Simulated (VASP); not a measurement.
# GaSb (F-43m) in VASP: relaxation of cell and atoms with LDA

Aim: the relaxation of cell and atoms of GaSb with LDA.

All numbers are computed with VASP 6.6.1; they aren't measurements. Logs are shortened: lines on timing, memory, paths and dates and some standing lists are left out, and cuts for length are marked.

### 1 The cell of the first run

The structure is cubic, space group F-43m (No. 216). The conventional cell has a = 6.049 Å, b = 6.049 Å, c = 6.049 Å, α = 90.00°, β = 90.00°, γ = 90.00°. Ga (site symmetry -43m) has 4 Sb at 2.62 Å within 3.5 Å. Sb (site symmetry -43m) has 4 Ga at 2.62 Å within 3.5 Å.

### 2 Relaxation of cell and atoms, LDA

Contents of INCAR:

```
PREC = Accurate
ENCUT = 500
EDIFF = 1E-7
ISMEAR = 0
SIGMA = 0.01
LREAL = False
LASPH = True
NELM = 120
ALGO = Normal
ISIF = 3
LWAVE = False
LCHARG = False
IBRION = 2
NSW = 100
EDIFFG = -0.002
GGA_COMPAT = False
NELMIN = 4
```

Contents of KPOINTS:

```
regular mesh
0
Gamma
  8 8 8
```

Contents of POSCAR:

```
GaSb
1.0
    0.0000000000      3.0244335307      3.0244335307
    3.0244335307      0.0000000000      3.0244335307
    3.0244335307      3.0244335307      0.0000000000
Ga Sb
1 1
Direct
    0.0000000000      0.0000000000      0.0000000000
    0.2500000000      0.2500000000      0.2500000000
```

Potentials or basis: VASP PAW LDA potentials, release 64 (Ga_d, Sb).

Started as:

```console
$ cat potpaw_LDA.64/Ga_d/POTCAR potpaw_LDA.64/Sb/POTCAR > POTCAR
$ mpirun -np 1 vasp_std > vasp.out
```

OUTCAR:

```text
PREC = Accurate
   ENCUT = 500
   EDIFF = 1E-7
   ISMEAR = 0
   LREAL = False
   LASPH = True
   NELM = 120
   ISIF = 3
   IBRION = 2
   NSW = 100
   EDIFFG = -0.002
   NELMIN = 4

 ion  position               nearest neighbor table
   1  0.000  0.000  0.000-   2 2.62   2 2.62   2 2.62   2 2.62
   2  0.250  0.250  0.250-   1 2.62   1 2.62   1 2.62   1 2.62

  LATTYP: Found a face centered cubic cell.
 ALAT       =     6.0488670614

  Lattice vectors:

 A1 = (   0.0000000000,   3.0244335307,   3.0244335307)
 A2 = (   3.0244335307,   0.0000000000,   3.0244335307)
 A3 = (   3.0244335307,   3.0244335307,   0.0000000000)

Analysis of symmetry for initial positions (statically):
=====================================================================
 Subroutine PRICEL returns:
 Original cell was already a primitive cell.

 Routine SETGRP: Setting up the symmetry group for a
 face centered cubic supercell.

 Subroutine GETGRP returns: Found 24 space group operations
 (whereof 24 operations were pure point group operations)
 out of a pool of 48 trial point group operations.

The static configuration has the point symmetry T_d .

Analysis of symmetry for dynamics (positions and initial velocities):
=====================================================================
 Subroutine PRICEL returns:
 Original cell was already a primitive cell.

 Routine SETGRP: Setting up the symmetry group for a
 face centered cubic supercell.

 Subroutine GETGRP returns: Found 24 space group operations
 (whereof 24 operations were pure point group operations)
 out of a pool of 48 trial point group operations.

The dynamic configuration has the point symmetry T_d .

 Subroutine INISYM returns: Found 24 space group operations
 (whereof 24 operations are pure point group operations),
 and found     1 'primitive' translations

----------------------------------------------------------------------------------------

                                     Primitive cell

  volume of cell :      55.3302

  direct lattice vectors                    reciprocal lattice vectors
     0.000000000  3.024433531  3.024433531    -0.165320214  0.165320214  0.165320214
     3.024433531  0.000000000  3.024433531     0.165320214 -0.165320214  0.165320214
     3.024433531  3.024433531  0.000000000     0.165320214  0.165320214 -0.165320214

  length of vectors
     4.277194918  4.277194918  4.277194918     0.286343011  0.286343011  0.286343011

  position of ions in fractional coordinates (direct lattice)
     0.000000000  0.000000000  0.000000000
     0.250000000  0.250000000  0.250000000

  ion indices of the primitive-cell ions
   primitive index   ion index
                 1           1
                 2           2

----------------------------------------------------------------------------------------

 KPOINTS: regular mesh

Automatic generation of k-mesh.
 Grid dimensions read from file:
 generate k-points for:    8    8    8

 Generating k-lattice:

  Cartesian coordinates                     Fractional coordinates (reciprocal lattice)
    -0.020665027  0.020665027  0.020665027     0.125000000  0.000000000  0.000000000
     0.020665027 -0.020665027  0.020665027     0.000000000  0.125000000  0.000000000
     0.020665027  0.020665027 -0.020665027     0.000000000  0.000000000  0.125000000

  Length of vectors
     0.035792876  0.035792876  0.035792876

  Shift w.r.t. Gamma in fractional coordinates (k-lattice)
     0.000000000  0.000000000  0.000000000

 Subroutine IBZKPT returns following result:
 ===========================================

 Found     29 irreducible k-points:

 Following reciprocal coordinates:
            Coordinates               Weight
  0.000000  0.000000  0.000000      1.000000
  0.125000  0.000000  0.000000      8.000000
  0.250000  0.000000  0.000000      8.000000
  0.375000  0.000000  0.000000      8.000000
  0.500000  0.000000  0.000000      4.000000
  0.125000  0.125000  0.000000      6.000000
[... 16 lines left out ...]
  0.500000  0.250000  0.125000     48.000000
 -0.375000  0.250000  0.125000     24.000000
 [... further k-points ...]
   k-points           NKPTS =     29   k-points in BZ     NKDIM =     29   number of bands    NBANDS=     13
   number of dos      NEDOS =    301   number of ions     NIONS =      2
   total plane-waves  NPLWV =  32768
   dimension x,y,z NGX =    32 NGY =   32 NGZ =   32
   dimension x,y,z NGXF=    64 NGYF=   64 NGZF=   64
   ions per type =               1   1
   NGX,Y,Z   is equivalent  to a cutoff of  12.44, 12.44, 12.44 a.u.
   NGXF,Y,Z  is equivalent  to a cutoff of  24.88, 24.88, 24.88 a.u.
 SYSTEM =  unknown system
   PREC   = accura    normal or accurate (medium, high low for compatibility)
   ISTART =      0    job   : 0-new  1-cont  2-samecut
   ICHARG =      2    charge: 1-file 2-atom 10-const
   ISPIN  =      1    spin polarized calculation?
   LNONCOLLINEAR =      F non collinear calculations
   LSORBIT =      F    spin-orbit coupling
   LASPH  =      T    aspherical Exc in radial PAW
   ENCUT  =  500.0 eV  36.75 Ry    6.06 a.u.   7.80  7.80  7.80*2*pi/ulx,y,z
   NELM   =    120;   NELMIN=  4; NELMDL= -5     # of ELM steps
   EDIFF  = 0.1E-06   stopping-criterion for ELM
   LREAL  =      F    real-space projection
   EDIFFG = -.2E-02   stopping-criterion for IOM
   NSW    =    100    number of steps for IOM
   IBRION =      2    ionic relax: 0-MD 1-quasi-New 2-CG
   NFREE  =      1    steps in history (QN), initial steepest desc. (CG)
   ISIF   =      3    stress and relaxation
   ISYM   =      2    0-nonsym 1-usesym 2-fastsym
   POTIM  = 0.5000    time-step for ionic-motion
   TEBEG  =    0.0;   TEEND  =   0.0 temperature during run
   PSTRESS=    0.0 pullay stress
   NELECT =      18.0000    total number of electrons
   NUPDOWN=      -1.0000    fix difference up-down
   EMIN   =  10.00;   EMAX   =-10.00  energy-range for DOS
   EFERMI =   0.00;   METHOD = LEGACY
   ISMEAR =     0;   SIGMA  =   0.01  broadening in eV -4-tet -1-fermi 0-gaus
   EFERMI_NEDOS =   21; number of points for ismear=-14 and -15
   IALGO  =     38    algorithm
   IMIX   =      4    mixing-type and parameters
     AMIX     =   0.40;   BMIX     =  1.00
     AMIX_MAG =   1.60;   BMIX_MAG =  1.00
  volume/ion in A,a.u.               =      27.67       186.69
  Fermi-wavevector in a.u.,A,eV,Ry     =   1.125931  2.127700 17.248374  1.267720
  Thomas-Fermi vector in A             =   2.262610
   LORBIT       =      0    0 simple, 1 ext, 2 COOP (PROOUT), +10 PAW based schemes
   GGA     = CA    functional components
   LHFCALC =     F    Hartree Fock is set to
   AEXX    =    0.0000 exact exchange contribution
   IVDW    =     0    specifies the selected vdW correction
   LEPSILON=     F    determine dielectric tensor
   LRPA    =     F    only Hartree local field effects (RPA)
 conjugate gradient relaxation of ions
 non-spin polarized calculation
 Gauss-broadening in eV      SIGMA  =   0.01
  energy-cutoff  :      500.00
  volume of cell :       55.33
 maximum number of plane-waves:      1424
   NGX = 15   NGY = 15   NGZ = 15

--------------------------------------- Ionic step        1  -------------------------------------------

 number of electron      17.9999989 magnetization

 Free energy of the ion-electron system (eV)
  ---------------------------------------------------
  ext. energy  EPLUGINS =         0.00000000
  ---------------------------------------------------
  free energy    TOTEN  =        -8.66639225 eV

  energy without entropy =       -8.66639225  energy(sigma->0) =       -8.66639225

------------------------ aborting loop because EDIFF is reached ----------------------------------------

  FORCE on cell =-STRESS in cart. coord.  units (eV):
  Direction    XX          YY          ZZ          XY          YZ          ZX
  --------------------------------------------------------------------------------------
  -------------------------------------------------------------------------------------
  Total        0.0499681      0.0499681      0.0499681      0.0000000      0.0000000      0.0000000
  in kB        1.4469102      1.4469102      1.4469102      0.0000000      0.0000000      0.0000000
  external PRESSURE =       1.4469102 kB  Pullay stress =       0.0000000 kB
[... 57 lines left out ...]
  energy  without entropy=       -8.6664688655  energy(sigma->0) =       -8.66646887

--------------------------------------- Ionic step        3  -------------------------------------------

 number of electron      17.9999988 magnetization

 Free energy of the ion-electron system (eV)
  ---------------------------------------------------
  ext. energy  EPLUGINS =         0.00000000
  ---------------------------------------------------
  free energy    TOTEN  =        -8.66647389 eV

  energy without entropy =       -8.66647389  energy(sigma->0) =       -8.66647389

 E-fermi :   5.0470     XC(G=0):  -9.5306

 val. band max:        5.0063527969   @ k =   0.0000   0.0000   0.0000
 cond. band min:       5.1034403272   @ k =   0.0000   0.0000   0.0000
 fundamental gap:      0.0970875303
 Fermi energy:         5.0469712210

 k-point     1 :       0.0000    0.0000    0.0000
  band No.  band energies     occupation
      1     -10.2060      2.00000
      2     -10.2060      2.00000
      3     -10.2060      2.00000
      4     -10.1519      2.00000
      5     -10.1519      2.00000
      6      -6.7306      2.00000
      7       5.0064      2.00000
      8       5.0064      2.00000
      9       5.0064      2.00000
     10       5.1034      0.00000
     11       7.7456      0.00000
     12       7.7456      0.00000
     13       7.7456      0.00000
[... 353 lines left out ...]
 k-point    24 :      -0.3750    0.2500    0.1250
  band No.  band energies     occupation
      1     -10.2425      2.00000
      2     -10.1909      2.00000
      3     -10.1875      2.00000
      4     -10.1555      2.00000
      5     -10.1519      2.00000
      6      -4.6588      2.00000
      7      -1.5122      2.00000
      8       1.7690      2.00000
      9       3.0201      2.00000
     10       7.3073      0.00000
     11       8.3557      0.00000
     12      10.4149      0.00000
     13      11.4424      0.00000

 [... further k-points ...]

------------------------ aborting loop because EDIFF is reached ----------------------------------------

  FORCE on cell =-STRESS in cart. coord.  units (eV):
  Direction    XX          YY          ZZ          XY          YZ          ZX
  --------------------------------------------------------------------------------------
  -------------------------------------------------------------------------------------
  Total       -0.0025667     -0.0025667     -0.0025667      0.0000000      0.0000000      0.0000000
  in kB       -0.0741012     -0.0741012     -0.0741012      0.0000000      0.0000000      0.0000000
  external PRESSURE =      -0.0741012 kB  Pullay stress =       0.0000000 kB
[... 17 lines left out ...]
  FREE ENERGIE OF THE ION-ELECTRON SYSTEM (eV)
  ---------------------------------------------------
  free  energy   TOTEN  =        -8.6664738875 eV

  energy  without entropy=       -8.6664738875  energy(sigma->0) =       -8.66647389

 reached required accuracy - stopping structural energy minimisation
```

Wall time 26 s (1 thread of Intel Xeon 8481C, shared host); peak memory 0.17 GiB.

What came out:

- Free energy: -8.6665 eV
- Relaxed volume: 27.75 Å³/atom
- Relaxed cell: a = 4.281 Å, b = 4.281 Å, c = 4.281 Å, α = 60.00°, β = 60.00°, γ = 60.00°
- Space group after relaxing (to 0.1 Å): F-43m (No. 216)
- Energy gained by relaxing: 0.0 meV/atom
- Ionic steps: 3
- Pressure after relaxing: 0.0 GPa
- Band gap on the k mesh: 0.10 eV

Final structure:
```
Ga Sb
1.0
     0.00000    3.02745    3.02745
     3.02745    0.00000    3.02745
     3.02745    3.02745    0.00000
Ga Sb
1 1
Direct
  0.00000 0.00000 0.00000
  0.25000 0.25000 0.25000
```

Levels at points of the mesh, in eV from the valence-band top:
```tsv
k point	band 6	band 7	band 8	band 9	band 10	band 11	band 12	band 13
(0.00, 0.00, 0.00)	-11.74	0.00	0.00	0.00	0.10	2.74	2.74	2.74
(0.50, 0.00, 0.00)	-10.04	-6.56	-1.21	-1.21	0.36	3.71	3.71	6.29
(0.50, 0.50, 0.00)	-9.16	-7.00	-2.69	-2.69	0.80	1.10	8.78	8.78
```

Caveat: semilocal functionals underestimate gaps, and a narrow one can read as zero; spin-orbit coupling is left out, which moves the levels of the heavy elements. A k mesh can miss the band edges.
